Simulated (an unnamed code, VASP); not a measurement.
Two plane-wave programs on SnHSeS

Contents of INCAR:

```
PREC     = Accurate       # precision mode
ENCUT    = 400            # plane-wave cutoff, eV
EDIFF    = 1E-6           # SCF threshold, eV
ISMEAR   = 0              # smearing method
SIGMA    = 0.05           # smearing width, eV
LREAL    = False          # projectors in reciprocal space
LASPH    = True           # aspherical terms in the spheres
NELM     = 200            # most SCF steps
ALGO     = Normal         # electronic algorithm
ISIF     = 2              # what is computed and relaxed
LWAVE    = False          # write WAVECAR
LCHARG   = True           # write CHGCAR
ISPIN    = 2              # spin polarisation
MAGMOM   = 0 0 0 1        # initial moments
LORBIT   = 11             # projections on sites
LDIPOL   = True         
IDIPOL   = 3            
DIPOL    = 0.5 0.5 0.319
GGA      = PE             # functional
IVDW     = 12             # dispersion correction
LELF     = True           # ELF
LVHAR    = True         
LVACPOTAV= True         
NBANDS   = 26             # bands
GGA_COMPAT= False        
NELMDL   = -8
```

Contents of KPOINTS:

```
Automatic mesh
0
Gamma
  9 9 1
```

The input POSCAR:

```
SnHSeS
1.0
    3.6702597540      0.0000000000      0.0000000000
   -1.8351298770      3.1785381854      0.0000000000
    0.0000000000      0.0000000000     20.3330043968
Sn S Se H
1 1 1 1
Direct
    0.0000000000      0.0000000000      0.2826327887
    0.3333333333      0.6666666667      0.3606453947
    0.3333333333      0.6666666667      0.1967244939
    0.7777777778      0.2222222222      0.4349088912
```

Input for the unnamed code:

```yaml
crystal:
  lattice:
    - [3.670259754, 0.0, 0.0]
    - [-1.835129877, 3.1785381854, 0.0]
    - [0.0, 0.0, 20.3330043968]
  atoms:
    - { symbol: Sn, position: [0.0, 0.0, 0.2826327887] }
    - { symbol: S, position: [0.3333333333, 0.6666666667, 0.3606453947] }
    - { symbol: Se, position: [0.3333333333, 0.6666666667, 0.1967244939] }
    - { symbol: H, position: [0.7777777778, 0.2222222222, 0.4349088912], spin: 1.0 }
basis:
  ecutwfc: 420
kpoints:
  mp_grid: { grid: [9, 9, 1] }
hamiltonian:
  xc: pbe
  dispersion: d3bj
scf:
  occupations: { method: gaussian, width: 0.05 }
output:
  forces: true
  eigenvalues: true
  populations: true
  write_density: true
  write_potential: true
  elf: true
  volumetric_format: npy
magnetization:
  spin_polarized: true
efield:
  axis: 3
  dipole_correction: true
  ramp_width: 0.04
```

Alike in both runs: task single point; functional PBE; dispersion D3(BJ); k mesh 9 × 9 × 1; occupations gaussian, width 0.05 eV; collinear spin.

|  | VASP | unnamed code |
| --- | --- | --- |
| version | VASP 6.6.1 | unnamed code |
| potentials or method | VASP PAW PBE potentials, release 64 (Sn_d, S, Se, H) | scalar-relativistic, plane waves, PAW |
| plane-wave cutoff (eV) | 400 | 420 |
| valence electrons in the cell | 27 | 37 |

|  | VASP | unnamed code | unnamed code less VASP |
| --- | --- | --- | --- |
| gap on the k mesh at the Fermi level (eV) | none | none | - |
| rms of the force components (eV/Å) | 0.428 | 0.708 | +0.2799 |
| net moment per atom (μB) | 0.18 | 0.00 | -0.182 |
| size of the moment on the site where the two differ most (μB) | 0.24 | 0.00 | -0.242 |
| work function, face that differs most (eV) | 5.50 | 5.35 | -0.146 |

The net moments are unlike, so the other rows may belong to different states. Site moments also hang on the region over which each program counts them. Atom by atom the forces differ by 0.285 eV/Å (rms over components). A gap of «none» marks a metal or a gap that the smearing closes. VASP's potentials hold 27 valence electrons a cell and the unnamed code's 37, so a difference there can come from the potentials and not from the codes. The unnamed code's warnings: seeded moment not kept, stability check not made, xc potential rough in thin density.

Time and hardware:

- unnamed code: 85 s of wall time on 1 thread of an Arm Neoverse V2, started by `dft run input.yaml --threads 1 --pin off --max-ram 3072MiB --backend cpu --events-out ev --progress --plain --runs-dir out`.

Each run was timed once on a shared host, so it is rough. A run may also have computed things that aren't shown. The unnamed code was a development build.
